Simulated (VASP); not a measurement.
# MnAlGe: single point with LDA

MnAlGe:

```
CELL_PARAMETERS angstrom
3.82698 0.00000 0.00000
0.00000 3.82698 0.00000
0.00000 0.00000 5.72407
ATOMIC_POSITIONS crystal
Mn 0.00000 0.00000 0.00000
Mn 0.50000 0.50000 0.00000
Al 0.50000 0.00000 0.70875
Al 0.00000 0.50000 0.29125
Ge 0.50000 0.00000 0.27068
Ge 0.00000 0.50000 0.72932
```

```json
{
  "Program": "VASP 6.6.1",
  "Task": "single point",
  "Functional": "LDA",
  "Potentials or basis": "VASP PAW LDA potentials, release 64 (Mn_pv, Al, Ge_d)",
  "Cutoff": "500 eV",
  "k mesh": "10 × 10 × 8",
  "Occupations": "gaussian, width 0.05 eV",
  "Spin": "collinear spin, antiferromagnetic start",
  "Starting moments": "[3.5, -3.5, 0.0, 0.0, 0.0, 0.0] μB",
  "Dipole correction": "no",
  "Further INCAR settings": "ALGO = Normal; EDIFF = 1e-06; NBANDS = 43"
}
```

The pressure is -2.4 GPa and the largest force is 0.717 eV/Å. The band gap on the k mesh is zero (filled and empty bands overlap) and the net moment is 0.00 μB per cell. The valence electrons inside the program's atomic spheres are Mn 12.00; Al 0.82; Ge 12.57.

Forces on the atoms (eV/Å):
```
Mn   0.000  0.000  0.000
Mn   0.000  0.000  0.000
Al   0.000  0.000  0.491
Al   0.000  0.000 -0.491
Ge   0.000  0.000 -0.717
Ge   0.000  0.000  0.717
```

Stress tensor (GPa, compression positive):
```
-0.60  0.00  0.00
 0.00 -0.60  0.00
 0.00  0.00 -6.05
```

Levels at points of the mesh, in eV from the Fermi level:
Spin up:
```csv
k point,band 27,band 28,band 29,band 30,band 31,band 32,band 33,band 34
"(0.00, 0.00, 0.00)",-1.06,-1.05,-0.24,-0.24,0.74,1.43,1.50,3.67
"(0.50, 0.00, 0.00)",-1.27,-1.27,-0.43,-0.43,0.10,0.11,1.50,1.51
"(0.50, 0.50, 0.00)",-1.96,-1.96,-0.47,-0.47,0.10,0.10,0.89,0.89
"(0.00, 0.00, 0.50)",-1.47,-0.79,-0.22,-0.22,0.74,1.28,1.28,1.50
"(0.50, 0.00, 0.50)",-1.52,-1.52,-0.46,-0.46,1.14,1.14,2.26,2.26
"(0.50, 0.50, 0.50)",-1.57,-1.57,-0.48,-0.48,0.10,0.10,1.84,1.84
```
Spin down:
```tsv
k point	band 26	band 27	band 28	band 29	band 30	band 31	band 32	band 33	band 34	band 35
(0.00, 0.00, 0.00)	-1.24	-1.06	-1.05	-0.24	-0.24	0.74	1.43	1.50	3.67	3.67
(0.50, 0.00, 0.00)	-1.53	-1.27	-1.27	-0.43	-0.43	0.10	0.11	1.50	1.51	3.46
(0.50, 0.50, 0.00)	-2.67	-1.96	-1.96	-0.47	-0.47	0.10	0.10	0.89	0.89	1.93
(0.00, 0.00, 0.50)	-1.47	-1.47	-0.79	-0.22	-0.22	0.74	1.28	1.28	1.50	2.40
(0.50, 0.00, 0.50)	-1.79	-1.52	-1.52	-0.46	-0.46	1.14	1.14	2.26	2.26	3.21
(0.50, 0.50, 0.50)	-2.34	-1.57	-1.57	-0.48	-0.48	0.10	0.10	1.84	1.84	3.40
```

It took 22 min on 1 thread of Oxide Virtual Turin-like Processor (shared host), peak memory 0.51 GiB.

Caveat: the stress differs along the axes, from -6 to -1 GPa; the moments typed at the start vanished in this run.
